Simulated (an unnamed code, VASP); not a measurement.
## One calculation of GaGe, two programs

```xyz
2
Lattice="3.3287 0.0000 0.0000 0.0000 3.3287 0.0000 0.0000 0.0000 3.3287" Properties=species:S:1:pos:R:3 pbc="T T T"
Ga    0.0000    0.0000    0.0000
Ge    1.6644    1.6644    1.6644
```

Alike in both runs: functional r2SCAN; k mesh 6 × 6 × 6; occupations gaussian, width 0.1 eV; no spin polarisation.

The unnamed code relaxed the structure, and its values are those at the end. VASP's run is a single point on that final structure, the one shown.

|  | VASP | unnamed code |
| --- | --- | --- |
| version | VASP 6.6.1 | unnamed code |
| potentials or method | VASP PAW PBE potentials, release 64 (Ga_d, Ge_d) | scalar-relativistic, plane waves, PAW |
| plane-wave cutoff (eV) | 520 | 500 |
| valence electrons in the cell | 27 | 27 |

```csv
,VASP,unnamed code,unnamed code less VASP
gap on the k mesh at the Fermi level (eV),none,none,-
pressure (GPa),-0.5,-0.3,+0.17
```

VASP's potentials were made for PBE, not for r2SCAN. A gap of «none» marks a metal or a gap that the smearing closes.

Time and hardware:

|  | unnamed code | VASP |
| --- | --- | --- |
| wall time | 9.1 s | not given |
| run on | 1 thread | 1 core |
| processor | Intel Xeon 6975P-C (Granite Rapids) | Intel Xeon 6975P-C (Granite Rapids) |
| launch command | `dft run input.yaml --threads 1 --pin off --max-ram 2560MiB --backend cpu --events-out ev --progress --plain --runs-dir out` | `mpirun -np 1 vasp_std > vasp.out` |

Each time is that of a single run on a host shared with other jobs, which can slow it. The unnamed code's time covers its whole relaxation, of 5 steps. The unnamed code was a development build.
